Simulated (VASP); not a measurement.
The system is Mg4S.

```
Mg S
1.0
     4.31618    0.00000    0.00000
    -2.15809    3.73792    0.00000
     0.00000    0.00000    5.50920
Mg S
4 1
Direct
  0.50000 0.00000 0.50000
  0.00000 0.50000 0.50000
  0.50000 0.50000 0.50000
  0.00000 0.00000 0.00000
  0.00000 0.00000 0.50000
```

The cell was generated, and may not be a known phase.

```yaml
Program: VASP 6.6.1
Task: relaxation of cell and atoms
Functional: PBE
Potentials_or_basis: VASP PAW PBE potentials, release 64 (Mg, S)
Cutoff: 600 eV
k_mesh: 4 × 4 × 3
Occupations: gaussian, width 0.2 eV
Spin: no spin polarisation
```

At the start: pressure 58.6 GPa; volume 17.78 Å³/atom.

**Question.** Where does the relaxation end?

**Answer.** Over 12 steps the energy falls by 2295.7 meV/atom and the volume is 28.82 Å³/atom (+62.1 %); space group P6/mmm (No. 191, to 0.1 Å) before and after.

The path:
```csv
step,energy change (eV),largest force (eV/Å),pressure (GPa),volume (Å³)
1,0.0000,0.0000,58.62,88.88
2,-10.6016,0.0000,-4.66,191.93
3,-11.1856,0.0000,0.55,149.10
4,-11.2442,0.0000,-1.86,161.18
5,-11.2536,0.0000,-1.33,158.00
6,-11.2523,0.0000,-1.04,156.43
7,-11.3634,0.0000,-0.67,151.56
8,-11.4565,0.0000,0.11,145.03
9,-11.3469,0.0000,2.54,131.85
10,-11.4700,0.0000,0.56,142.01
11,-11.4702,0.0000,0.62,141.56
12,-11.4785,0.0000,0.01,144.12
```

Final structure:
```
Mg S
1.0
     5.81435    0.00000    0.00000
    -2.90718    5.03538    0.00000
     0.00000    0.00000    4.92245
Mg S
4 1
Direct
  0.50000 0.00000 0.50000
  0.00000 0.50000 0.50000
  0.50000 0.50000 0.50000
  0.00000 0.00000 0.00000
  0.00000 0.00000 0.50000
```

Caveat: the k points lie up to 0.43 Å⁻¹ apart in the final cell; the volume moved by over 15 % at a fixed basis, so the end points are rough.

Cost: the PBE cell relaxation behind this (5 atoms in its input) took 2.5 min (wall time) on one MPI rank of Intel Xeon (Emerald Rapids). The command was `mpirun -np 1 vasp_std > vasp.out`. The host was shared with other jobs.
